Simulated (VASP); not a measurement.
Runs of VASP 6.6.1 on GaN. The structure is that of space group P3m1 (No. 156), or close to it. The cells are those of the table. 

```tsv
cell	gap on the mesh (eV)	pressure (GPa)	largest force (eV/Å)
a = 3.218, b = 3.218, c = 11.986 Å, angles 90.0, 90.0, 60.0°, 8 atoms	none	(b)	2.03
a = 3.218, b = 3.218, c = 13.486 Å, angles 90.0, 90.0, 60.0°, 8 atoms	none	-0.3	1.90
a = 3.218, b = 3.218, c = 12.486 Å, angles 90.0, 90.0, 60.0°, 8 atoms	none	(a)	1.95
a = 3.218, b = 3.218, c = 16.486 Å, angles 90.0, 90.0, 60.0°, 8 atoms	none	-0.1	1.94
a = 3.218, b = 3.218, c = 14.986 Å, angles 90.0, 90.0, 60.0°, 8 atoms	none	-0.1	1.90
a = 3.218, b = 3.218, c = 11.236 Å, angles 90.0, 90.0, 60.0°, 8 atoms	none	-3.1	1.55
a = 3.218, b = 3.218, c = 10.986 Å, angles 90.0, 90.0, 60.0°, 8 atoms	0.56	(c)	1.75
a = 3.218, b = 3.218, c = 11.486 Å, angles 90.0, 90.0, 60.0°, 8 atoms	none	-2.8	(d)
```

Alike in all rows: task single point; level PBE; potentials or basis VASP PAW PBE potentials, release 64 (Ga_d, N); no spin polarisation; k mesh 10 × 10 × 3; cutoff (eV) 520; smearing gaussian 0.05 eV.

Question: Estimate the missing entries.

Answer: (a) -1.0; (b) -1.8; (c) -3.2; (d) 1.84.

Caveats: forces of over 1 eV/Å act on the atoms, so gaps and moduli don't describe the material at rest.

A k mesh can miss the band edges, and the runs leave out spin-orbit coupling on Ga.

A gap of «none» marks levels without a gap at the run's occupations.

Cost: 8 timed runs behind this (PBE single point; inputs of 8 atoms) needed 1.7 to 4.9 min of wall time each (median 3.2 min), on one MPI rank of Intel Xeon 6975P-C (Granite Rapids) or Intel Xeon 8259CL. Launch command: `mpirun -np 1 vasp_std > vasp.out`. The hosts were shared, so the times are rough.
